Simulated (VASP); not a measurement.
Here is a VASP 6.6.1 calculation.

The input INCAR:

```
SYSTEM = AcS
  PREC = Accurate
  ENCUT = 520
  EDIFF = 1E-6
  ISMEAR = 0
  SIGMA = 0.05
  LREAL = .FALSE.
  LASPH = .TRUE.
  NELM = 100
  ALGO = Normal
  ISIF = 2
  LWAVE = .FALSE.
  LCHARG = .FALSE.
  GGA = PE
  NBANDS = 16
```

KPOINTS

```
Automatic mesh
0
G
  6 6 6
  0 0 0
```

POSCAR

```
AcS
1.0
    0.0000000000      3.5001795827      3.5001795827
    3.5001795827      0.0000000000      3.5001795827
    3.5001795827      3.5001795827      0.0000000000
Ac S
1 1
Direct
    0.0000000000      0.0000000000      0.0000000000
    0.2500000000      0.2500000000      0.2500000000
```

Potentials or basis: VASP PAW PBE potentials, release 64 (Ac, S).

Launch:

```sh
$ cat potpaw_PBE.64/Ac/POTCAR potpaw_PBE.64/S/POTCAR > POTCAR
$ mpirun -np 1 vasp_std > vasp.out
```

(1) Predict the band gap on the k mesh.

(2) What does it give for the pressure?

## Answers

(1) zero (an odd number of electrons rules out a gap without spin polarisation).

(2) -3.8 GPa.

Caveat: the cell stands under tension; spin-orbit coupling is left out, which moves the levels of the heavy elements; an odd number of electrons without spin polarisation forces a metal; a magnetic or distorted state may lie lower.

The PBE single point behind this (2 atoms in its input) took 51 s on one MPI rank of AMD EPYC 7R43 (Zen 3). The host was shared, so the time is rough.
